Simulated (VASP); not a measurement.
WS:

```
CELL_PARAMETERS angstrom
3.00789 0.00000 0.00000
0.00000 3.00789 0.00000
0.00000 0.00000 3.00789
ATOMIC_POSITIONS crystal
W 0.50000 0.50000 0.50000
S 0.00000 0.00000 0.00000
```

```yaml
Program: VASP 6.6.1
Task: relaxation of cell and atoms
Functional: PBEsol-based screened hybrid with 25 % exact exchange
Potentials_or_basis: VASP PAW PBE potentials, release 64 (W_sv, S)
Cutoff: 600 eV
k_mesh: 5 × 5 × 5
Occupations: fermi-dirac, width 0.05 eV
Spin: no spin polarisation
```

At the start: pressure -13.0 GPa; volume 13.61 Å³/atom.

Question: Where does the relaxation end?

Answer: Over 4 steps the energy falls by 27.7 meV/atom and the volume is 12.96 Å³/atom (-4.8 %); space group Pm-3m (No. 221, to 0.1 Å) before and after.

The path:
| step | energy change (eV) | largest force (eV/Å) | pressure (GPa) | volume (Å³) |
| --- | --- | --- | --- | --- |
| 1 | 0.0000 | 0.0000 | -13.00 | 27.21 |
| 2 | 0.2969 | 0.0000 | 44.57 | 23.09 |
| 3 | -0.0552 | 0.0000 | -0.61 | 25.96 |
| 4 | -0.0553 | 0.0000 | -0.10 | 25.92 |

Final structure:
```
CELL_PARAMETERS angstrom
2.95945 0.00000 0.00000
0.00000 2.95945 0.00000
0.00000 0.00000 2.95945
ATOMIC_POSITIONS crystal
W 0.50000 0.50000 0.50000
S 0.00000 0.00000 0.00000
```

Caveat: the k points lie up to 0.42 Å⁻¹ apart in the final cell, too coarse for converged energies and pressures of a metal; the PAW data sets were made with another functional, which shifts forces and pressure a little.

The VASP run behind this (2 atoms in its input) took 58 min of wall time on one MPI rank of AMD EPYC 7R13 (Zen 3). Command: `mpirun -np 1 vasp_std > vasp.out`. The host was shared, so the time is rough.
